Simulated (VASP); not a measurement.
The system is MoS2.

```
Mo S
1.0
     1.58000    0.91221    6.15000
    -1.58000    0.91221    6.15000
     0.00000   -1.82443    6.15000
Mo S
1 2
Direct
  0.00000 0.00000 0.00000
  0.41700 0.41700 0.41700
  0.25000 0.25000 0.25000
```

| Quantity | Value |
| --- | --- |
| Program | VASP 6.6.1 |
| Task | relaxation of cell and atoms |
| Functional | LDA |
| Potentials or basis | VASP PAW LDA potentials, release 64 (Mo_sv, S) |
| Cutoff | 600 eV |
| k mesh | 10 × 10 × 10 |
| Occupations | fermi-dirac, width 0.05 eV |
| Spin | no spin polarisation |

At the start: pressure -2.3 GPa; volume 17.73 Å³/atom.

Where does the relaxation end?

Over 16 steps the energy falls by 5.7 meV/atom and the volume is 16.92 Å³/atom (-4.6 %); space group R3m (No. 160, to 0.1 Å) before and after.

The path:
```tsv
step	energy change (eV)	largest force (eV/Å)	pressure (GPa)	volume (Å³)
1	0.0000	0.0968	-2.30	53.18
2	0.0000	0.5318	3.40	51.25
3	-0.0091	0.2645	0.46	52.21
4	-0.0111	0.0861	-0.47	52.06
5	-0.0120	0.0645	-0.16	52.11
6	-0.0127	0.0623	-0.06	51.99
7	-0.0137	0.1773	0.20	51.61
8	-0.0140	0.1624	0.18	51.58
9	-0.0148	0.1182	0.08	51.49
10	-0.0160	0.0309	-0.09	51.32
11	-0.0166	0.1404	-0.41	50.97
12	-0.0167	0.0946	-0.32	51.07
13	-0.0170	0.0747	-0.08	50.87
14	-0.0171	0.0646	0.05	50.77
15	-0.0171	0.0624	0.08	50.75
16	-0.0172	0.0044	0.01	50.75
```

Final structure:
```
Mo S
1.0
     1.56400    0.90298    5.98901
    -1.56400    0.90298    5.98901
     0.00000   -1.80595    5.98901
Mo S
1 2
Cartesian
  0.0000 0.0000 0.0016
  0.0000 0.0000 7.5431
  0.0000 0.0000 4.4393
```

Run time: the LDA cell relaxation behind this (3 atoms in its input) took 53 min (wall time) on one MPI rank of Intel Xeon Platinum 8488C (Sapphire Rapids). Command: `mpirun -np 1 vasp_std > vasp.out`. The host was shared with other jobs.
